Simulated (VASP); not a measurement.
# CdS (P3m1) in VASP: further runs, part 2 of 2

VASP 6.6.1.

## Step 4: Relaxation of cell and atoms, PBEsol+D3(BJ)

File INCAR:

```
PREC = Accurate ; ENCUT = 550
EDIFF = 1E-7 ; ISMEAR = -1
SIGMA = 0.05 ; LREAL = F
LASPH = T ; NELM = 300
ALGO = All ; ISIF = 3
LWAVE = F ; LCHARG = F
GGA = PS ; IVDW = 12
IBRION = 2 ; NSW = 60
EDIFFG = -0.01 ; GGA_COMPAT = F
NELMIN = 4 ; ISEARCH = 1
KPAR = 4
```

File KPOINTS:

```
Automatic mesh
0
Gamma
  7 7 5
```

File POSCAR:

```
CdS
1.0
    4.2611695877      0.0000000000      0.0000000000
   -2.1305847939      3.6902811128      0.0000000000
    0.0000000000      0.0000000000      5.8041729400
Cd S
1 1
Direct
    0.0000000000      0.0000000000      0.4426919200
    0.6666666667      0.3333333333      0.4343080800
```

Potentials or basis: VASP PAW PBE potentials, release 64 (Cd, S).

Command:

```sh
$ cat potpaw_PBE.64/Cd/POTCAR potpaw_PBE.64/S/POTCAR > POTCAR
$ mpirun -np 4 vasp_std > vasp.out
```

OUTCAR:

```text
PREC = Accurate
   ENCUT = 550
   EDIFF = 1E-7
   ISMEAR = -1
   LREAL = F
   LASPH = T
   NELM = 300
   ISIF = 3
   GGA = PS
   IVDW = 12
   IBRION = 2
   NSW = 60
   EDIFFG = -0.01
   NELMIN = 4
 IVDW          = 12

 ion  position               nearest neighbor table
   1  0.000  0.000  0.443-   2 2.46   2 2.46   2 2.46
   2  0.667  0.333  0.434-   1 2.46   1 2.46   1 2.46

  LATTYP: Found a hexagonal cell.
 ALAT       =     4.2611695877
 C/A-ratio  =     1.3621079426

  Lattice vectors:

 A1 = (   4.2611695877,   0.0000000000,   0.0000000000)
 A2 = (  -2.1305847939,   3.6902811128,   0.0000000000)
 A3 = (   0.0000000000,   0.0000000000,   5.8041729400)

Analysis of symmetry for initial positions (statically):
=====================================================================
 Subroutine PRICEL returns:
 Original cell was already a primitive cell.

 Routine SETGRP: Setting up the symmetry group for a
 hexagonal supercell.

 Subroutine GETGRP returns: Found  6 space group operations
 (whereof  6 operations were pure point group operations)
 out of a pool of 24 trial point group operations.

The static configuration has the point symmetry C_3v.

Analysis of symmetry for dynamics (positions and initial velocities):
=====================================================================
 Subroutine PRICEL returns:
 Original cell was already a primitive cell.

 Routine SETGRP: Setting up the symmetry group for a
 hexagonal supercell.

 Subroutine GETGRP returns: Found  6 space group operations
 (whereof  6 operations were pure point group operations)
 out of a pool of 24 trial point group operations.

The dynamic configuration has the point symmetry C_3v.

 Subroutine INISYM returns: Found  6 space group operations
 (whereof  6 operations are pure point group operations),
 and found     1 'primitive' translations

----------------------------------------------------------------------------------------

                                     Primitive cell

  volume of cell :      91.2701

  direct lattice vectors                    reciprocal lattice vectors
     4.261169588  0.000000000  0.000000000     0.234677353  0.135491033  0.000000000
    -2.130584794  3.690281113  0.000000000     0.000000000  0.270982066  0.000000000
     0.000000000  0.000000000  5.804172940     0.000000000  0.000000000  0.172289835

  length of vectors
     4.261169588  4.261169588  5.804172940     0.270982066  0.270982066  0.172289835

  position of ions in fractional coordinates (direct lattice)
     0.000000000  0.000000000  0.442691920
     0.666666667  0.333333333  0.434308080

  ion indices of the primitive-cell ions
   primitive index   ion index
                 1           1
                 2           2

----------------------------------------------------------------------------------------

 KPOINTS: Automatic mesh

Automatic generation of k-mesh.
 Grid dimensions read from file:
 generate k-points for:    7    7    5

 Generating k-lattice:

  Cartesian coordinates                     Fractional coordinates (reciprocal lattice)
     0.033525336  0.019355862  0.000000000     0.142857143 -0.000000000  0.000000000
     0.000000000  0.038711724  0.000000000     0.000000000  0.142857143  0.000000000
     0.000000000  0.000000000  0.034457967     0.000000000  0.000000000  0.200000000

  Length of vectors
     0.038711724  0.038711724  0.034457967

  Shift w.r.t. Gamma in fractional coordinates (k-lattice)
     0.000000000  0.000000000  0.000000000

 Subroutine IBZKPT returns following result:
 ===========================================

 Found     32 irreducible k-points:

 Following reciprocal coordinates:
            Coordinates               Weight
  0.000000  0.000000  0.000000      1.000000
  0.142857 -0.000000  0.000000      6.000000
  0.285714  0.000000  0.000000      6.000000
  0.428571 -0.000000  0.000000      6.000000
  0.142857  0.142857  0.000000      6.000000
  0.285714  0.142857  0.000000     12.000000
[... 16 lines left out ...]
  0.000000  0.142857  0.400000      6.000000
  0.285714  0.000000  0.400000      6.000000
 [... further k-points ...]
   k-points           NKPTS =     32   k-points in BZ     NKDIM =     32   number of bands    NBANDS=     13
   number of dos      NEDOS =    301   number of ions     NIONS =      2
   total plane-waves  NPLWV =  62208
   dimension x,y,z NGX =    36 NGY =   36 NGZ =   48
   dimension x,y,z NGXF=    72 NGYF=   72 NGZF=   96
   ions per type =               1   1
   NGX,Y,Z   is equivalent  to a cutoff of  14.05, 14.05, 13.75 a.u.
   NGXF,Y,Z  is equivalent  to a cutoff of  28.09, 28.09, 27.50 a.u.
 SYSTEM =  unknown system
   PREC   = accura    normal or accurate (medium, high low for compatibility)
   ISTART =      0    job   : 0-new  1-cont  2-samecut
   ICHARG =      2    charge: 1-file 2-atom 10-const
   ISPIN  =      1    spin polarized calculation?
   LNONCOLLINEAR =      F non collinear calculations
   LSORBIT =      F    spin-orbit coupling
   LASPH  =      T    aspherical Exc in radial PAW
   ENCUT  =  550.0 eV  40.42 Ry    6.36 a.u.   8.15  8.15 11.10*2*pi/ulx,y,z
   NELM   =    300;   NELMIN=  4; NELMDL= -5     # of ELM steps
   EDIFF  = 0.1E-06   stopping-criterion for ELM
   LREAL  =      F    real-space projection
   EDIFFG = -.1E-01   stopping-criterion for IOM
   NSW    =     60    number of steps for IOM
   IBRION =      2    ionic relax: 0-MD 1-quasi-New 2-CG
   NFREE  =      1    steps in history (QN), initial steepest desc. (CG)
   ISIF   =      3    stress and relaxation
   ISYM   =      2    0-nonsym 1-usesym 2-fastsym
   POTIM  = 0.5000    time-step for ionic-motion
   TEBEG  =    0.0;   TEEND  =   0.0 temperature during run
   PSTRESS=    0.0 pullay stress
   NELECT =      18.0000    total number of electrons
   NUPDOWN=      -1.0000    fix difference up-down
   EMIN   =  10.00;   EMAX   =-10.00  energy-range for DOS
   EFERMI =   0.00;   METHOD = LEGACY
   ISMEAR =    -1;   SIGMA  =   0.05  broadening in eV -4-tet -1-fermi 0-gaus
   EFERMI_NEDOS =   21; number of points for ismear=-14 and -15
   IALGO  =     58    algorithm
   IMIX   =      4    mixing-type and parameters
     AMIX     =   0.40;   BMIX     =  1.00
     AMIX_MAG =   1.60;   BMIX_MAG =  1.00
  volume/ion in A,a.u.               =      45.64       307.96
  Fermi-wavevector in a.u.,A,eV,Ry     =   0.952919  1.800756 12.354841  0.908055
  Thomas-Fermi vector in A             =   2.081527
   LORBIT       =      0    0 simple, 1 ext, 2 COOP (PROOUT), +10 PAW based schemes
   GGA     = PS    functional components
   LHFCALC =     F    Hartree Fock is set to
   AEXX    =    0.0000 exact exchange contribution
   IVDW    =    12    specifies the selected vdW correction
   LEPSILON=     F    determine dielectric tensor
   LRPA    =     F    only Hartree local field effects (RPA)
 conjugate gradient relaxation of ions
 non-spin polarized calculation
  energy-cutoff  :      550.00
  volume of cell :       91.27
 maximum number of plane-waves:      2686
 NGX is ok and might be reduce to    36

--------------------------------------- Ionic step        1  -------------------------------------------

 number of electron      17.9999999 magnetization

 Free energy of the ion-electron system (eV)
  ---------------------------------------------------
  ext. energy  EPLUGINS =         0.00000000
  ---------------------------------------------------
  free energy    TOTEN  =        -6.17336191 eV

  energy without entropy =       -6.17336187  energy(sigma->0) =       -6.17336189

------------------------ aborting loop because EDIFF is reached ----------------------------------------

 Edisp (eV)   -0.27023

 E8    (eV) :    -0.1682
[... 882 lines left out ...]
      2      -6.3845      2.00000
      3      -6.3212      2.00000
      4      -6.1049      2.00000
      5      -6.0215      2.00000
      6      -5.7405      2.00000
      7      -1.5814      2.00000
      8      -0.7787      2.00000
      9       0.9217      2.00000
     10       4.3548      0.00000
     11       6.5598      0.00000
     12       8.7949      0.00000
     13       9.2426      0.00000

 [... further k-points ...]

[... ionic steps 4 to 52 ...]

--------------------------------------- Ionic step       53  -------------------------------------------

 number of electron      18.0000002 magnetization

------------------------ aborting loop because EDIFF is reached ----------------------------------------
[... 75 lines left out ...]
--------------------------------------- Ionic step       55  -------------------------------------------

 number of electron      18.0000002 magnetization

 Free energy of the ion-electron system (eV)
  ---------------------------------------------------
  ext. energy  EPLUGINS =         0.00000000
  ---------------------------------------------------
  free energy    TOTEN  =        -6.21194270 eV

  energy without entropy =       -6.20986550  energy(sigma->0) =       -6.21090410

 E-fermi :   3.8305     XC(G=0): -10.7530

 val. band max:        3.7424548123   @ k =   0.2857   0.2857   0.0000
 cond. band min:       4.0331391132   @ k =   0.4286   0.1429   0.4000
 fundamental gap:      0.2906843009
 Fermi energy:         3.8304658790
[... 417 lines left out ...]
  FREE ENERGIE OF THE ION-ELECTRON SYSTEM (eV)
  ---------------------------------------------------
  free  energy   TOTEN  =        -6.8909369905 eV

  energy  without entropy=       -6.8888596372  energy(sigma->0) =       -6.88989831

 reached required accuracy - stopping structural energy minimisation
```

OSZICAR:

```text
N       E                     dE             d eps       ncg     rms           ort
DAV:   1     0.113921985174E+03    0.11392E+03   -0.86945E+03   416   0.126E+03
DAV:   2     0.356304510545E+00   -0.11357E+03   -0.10762E+03   416   0.280E+02
DAV:   3    -0.681835504301E+01   -0.71747E+01   -0.71407E+01   416   0.698E+01
DAV:   4    -0.690544708736E+01   -0.87092E-01   -0.87068E-01   416   0.776E+00
[... 658 lines left out ...]
       N       E                     dE             d eps       ncg     rms           ort
SDA:   1    -0.593224258099E+01    0.20501E+00    0.00000E+00   416   0.407E+00   0.000E+00
CGA:   2    -0.610190172469E+01   -0.16966E+00   -0.16963E+00   416   0.116E+00   0.874E-03
CGA:   3    -0.613408379562E+01   -0.32182E-01   -0.32163E-01   416   0.206E-01   0.748E-04
CGA:   4    -0.614091597843E+01   -0.68322E-02   -0.68299E-02   416   0.202E-02  -0.226E-04
CGA:   5    -0.614178589047E+01   -0.86991E-03   -0.87001E-03   416   0.149E-03  -0.211E-05
CGA:
```

It took 9.4 min on 4 MPI ranks of Intel Xeon 6975P-C (Granite Rapids), shared host; peak memory 0.32 GiB.

What came out:

- Free energy: -6.8909 eV
- Relaxed volume: 19.77 Å³/atom
- Relaxed cell: a = 3.676 Å, b = 3.676 Å, c = 3.378 Å, α = 90.00°, β = 90.00°, γ = 120.00°
- Space group after relaxing (to 0.1 Å): P-6m2 (No. 187)
- Energy gained by relaxing: 223.7 meV/atom
- Ionic steps: 55
- Pressure after relaxing: 0.0 GPa
- Largest force after relaxing: 0.005 eV/Å
- Band gap on the k mesh: zero (bands 9 and 10 overlap by 0.09 eV)
- Dispersion energy per atom: -0.339 eV

Forces in eV/Å, atoms in the order of the input:
```
Cd   0.000  0.000 -0.005
S    0.000  0.000  0.005
```

The path:
| step | energy change (eV) | largest force (eV/Å) | pressure (GPa) | volume (Å³) |
| --- | --- | --- | --- | --- |
| 1 | 0.0000 | 0.0137 | -1.81 | 91.27 |
| 3 | -0.0284 | 0.0011 | -0.16 | 87.43 |
| 5 | -0.0390 | 0.0019 | -0.19 | 84.76 |
| 7 | -0.1005 | 0.0067 | -0.28 | 72.73 |
| 9 | -0.1493 | 0.0115 | -0.25 | 63.99 |
| 11 | -0.1604 | 0.0148 | -0.04 | 59.46 |
| 13 | -0.1581 | 0.0243 | 0.81 | 59.09 |
| 15 | -0.1607 | 0.0195 | -0.03 | 59.67 |
| 17 | -0.1609 | 0.0287 | -0.08 | 59.18 |
| 19 | -0.1612 | 0.0392 | 0.15 | 58.62 |
| 21 | -0.1619 | 0.0509 | 0.16 | 58.37 |
| 23 | -0.1674 | 0.0918 | 0.17 | 57.26 |
| 25 | -0.1821 | 0.0031 | -1.47 | 52.87 |
| 27 | -0.1843 | 0.0471 | -0.94 | 53.72 |
| 29 | -0.1845 | 0.0447 | -0.95 | 53.66 |
| 31 | -0.1850 | 0.0321 | -1.09 | 53.38 |
| 33 | -0.1856 | 0.0141 | -1.24 | 52.96 |
| 35 | -0.1897 | 0.0156 | -1.13 | 52.51 |
| 37 | -0.2036 | 0.0281 | -0.76 | 50.70 |
| 39 | -0.2928 | 0.2848 | -0.61 | 43.90 |
| 41 | -0.3311 | 0.3928 | 0.35 | 42.07 |
| 43 | -0.3966 | 0.1901 | 4.82 | 37.97 |
| 45 | -0.4044 | 0.0696 | 4.85 | 37.84 |
| 47 | -0.4185 | 0.1042 | 3.52 | 38.33 |
| 49 | -0.4293 | 0.0357 | -3.09 | 41.07 |
| 51 | -0.4461 | 0.0016 | -0.44 | 39.81 |
| 53 | -0.4472 | 0.0016 | -0.17 | 39.63 |
| 55 | -0.4473 | 0.0047 | -0.02 | 39.54 |

Final structure:
```xyz
2
Lattice="3.6765 0.0000 0.0000 -1.8382 3.1839 0.0000 0.0000 0.0000 3.3778" Properties=species:S:1:pos:R:3 pbc="T T T"
Cd    0.0000    0.0000    2.3268
S     1.8382    1.0613    0.6356
```

Caveat: the volume moved by over 15 % at a fixed basis, so the end points are rough; the relaxation moved the vacuum too, so the length across it says nothing of the material; semilocal functionals underestimate gaps, and a narrow one can read as zero; the PAW data sets were made with another functional, which shifts forces and pressure a little.

## Step 5: Single point, PBE-based screened hybrid with 25 % exact exchange

This run uses another cell than the first one.

File POSCAR:

```
CdS
1.0
    4.2296056194      0.0000000000      0.0000000000
   -2.1148028097      3.6629459144      0.0000000000
    0.0000000000      0.0000000000      5.8336148057
Cd S
1 1
Direct
    0.0000000000      0.0000000000      0.4381128184
    0.6666666667      0.3333333333      0.4388871816
```

File INCAR.step1:

```
PREC = Accurate
ENCUT = 520
EDIFF = 1E-5
ISMEAR = -1
SIGMA = 0.05
LREAL = F
LASPH = T
NELM = 100
ALGO = Normal
ISIF = 2
LWAVE = T
LCHARG = F
GGA = PE
NBANDS = 16
```

File INCAR.step2:

```
PREC = Accurate
ENCUT = 520
EDIFF = 1E-7
ISMEAR = -1
SIGMA = 0.05
LREAL = F
LASPH = T
NELM = 100
ALGO = Normal
ISIF = 2
LWAVE = F
LCHARG = F
GGA = PE
LHFCALC = T
AEXX = 0.25
HFSCREEN = 0.3
PRECFOCK = Normal
ISTART = 1
NBANDS = 16
```

File KPOINTS:

```
regular mesh
0
Gamma
  4 4 3
```

Command:

```sh
$ cat potpaw_PBE.64/Cd/POTCAR potpaw_PBE.64/S/POTCAR > POTCAR
$ cp INCAR.step1 INCAR
$ mpirun -np 1 vasp_std > vasp.out
$ cp INCAR.step2 INCAR
$ mpirun -np 1 vasp_std > vasp.out
```

Wall time 9.2 min (1 thread of Intel Xeon Platinum 8488C (Sapphire Rapids), shared host); peak memory 0.32 GiB.

Results (log left out):

- Free energy: -6.8472 eV
- Pressure: 0.2 GPa
- Band gap on the k mesh: 2.34 eV

Stress tensor (GPa, compression positive):
```
0.28 0.00 0.00
0.00 0.28 0.00
0.00 0.00 0.01
```

Levels at points of the mesh, in eV from the valence-band top:
| k point | band 7 | band 8 | band 9 | band 10 | band 11 | band 12 |
| --- | --- | --- | --- | --- | --- | --- |
| (0.00, 0.00, 0.00) | -1.28 | 0.00 | 0.00 | 2.34 | 6.18 | 7.87 |
| (0.50, 0.00, 0.00) | -3.84 | -1.41 | -0.32 | 4.59 | 5.89 | 7.49 |

Caveat: the k points lie up to 0.43 Å⁻¹ apart; the PAW data sets were made with another functional, which shifts forces and pressure a little.

## Step 6: Summary

| task | level | cell | k mesh | cutoff (eV) | grid for exact exchange (PRECFOCK) | share of exact exchange | screening parameter | second try | gap on the mesh (eV) | pressure (GPa) | largest force (eV/Å) |
| --- | --- | --- | --- | --- | --- | --- | --- | --- | --- | --- | --- |
| single point | PBE-based screened hybrid with 25 % exact exchange | a = 4.261, b = 4.261, c = 5.804 Å, angles 90.0, 90.0, 120.0°, 2 atoms, atomic positions A | 4 × 4 × 3 | 520 | Normal | 0.25 | 0.4 1/Å | - | 2.12 | -0.4 | 0.01 |
| single point | PBE-based screened hybrid with 25 % exact exchange | a = 4.261, b = 4.261, c = 5.804 Å, angles 90.0, 90.0, 120.0°, 2 atoms, atomic positions A | 4 × 4 × 3 | 520 | Normal | 0.25 | 0.6 1/Å | - | 1.88 | -0.2 | 0.01 |
| relaxation of cell and atoms | PBEsol+D3(BJ) | relaxed from a = 4.261, b = 4.261, c = 5.804 Å, angles 90.0, 90.0, 120.0°, 2 atoms, atomic positions A | 7 × 7 × 5 | 550 | - | - | - | not_converged | none | 0.0 | - |
| single point | PBE-based screened hybrid with 25 % exact exchange | a = 4.230, b = 4.230, c = 5.834 Å, angles 90.0, 90.0, 120.0°, 2 atoms, atomic positions B | 4 × 4 × 3 | 520 | Normal | 0.25 | 0.3 1/Å | - | 2.34 | 0.2 | - |

Alike in all rows: potentials or basis VASP PAW PBE potentials, release 64 (Cd, S); no spin polarisation; smearing fermi-dirac 0.05 eV.

Caveats: some runs use coarse meshes; the PAW data sets were made with another functional, which shifts forces and pressure a little; the volume moved by over 15 % at a fixed basis, so the end points are rough (at least some runs); the relaxation moved the vacuum too, so the length across it says nothing of the material (at least some runs); semilocal functionals underestimate gaps, and a narrow one can read as zero (at least some runs).

Absolute energies hang on the potentials; compare differences alone.

The gap in the log of VASP goes by the Fermi energy; the results here count the filled bands.